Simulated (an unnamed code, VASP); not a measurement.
One calculation of ZrS2, two programs

```
CELL_PARAMETERS angstrom
3.57058 0.00000 0.00000
-1.78529 3.09221 0.00000
0.00000 0.00000 22.50000
ATOMIC_POSITIONS crystal
S 0.33333 0.66667 0.33817
S 0.66667 0.33333 0.47138
Zr 0.00000 0.00000 0.40452
```

Alike in both runs: task single point; functional PBE; dispersion D3(BJ); k mesh 12 × 12 × 1; occupations gaussian, width 0.04 eV; no spin polarisation.

|  | VASP | unnamed code |
| --- | --- | --- |
| version | VASP 6.6.1 | unnamed code |
| potentials or method | VASP PAW PBE potentials, release 64 (S, Zr_sv), cutoff 400 eV | scalar-relativistic, plane waves, PAW |
| valence electrons in the cell | 24 | 24 |

The unnamed code gave:

- gap on the k mesh at the Fermi level (eV): 0.82
- least direct gap on the mesh (eV): 1.64
- rms of the force components (eV/Å): 0.047

Problem. Which values does VASP return?

Solution. gap on the k mesh at the Fermi level (eV): 0.81; least direct gap on the mesh (eV): 1.65; rms of the force components (eV/Å): 0.045.

Cost of the runs:

- unnamed code: 2.1 s of wall time on 2 threads of an AMD EPYC 9R45 (Zen 5), started by `dft run input.yaml --threads 2 --pin off --max-ram 5120MiB --backend cpu --events-out ev --progress --plain --runs-dir out`.

Each time is that of a single run on a host shared with other jobs, which can slow it. A time includes anything else that the run computed. The unnamed code was a development build. These times show the scale of the cost.
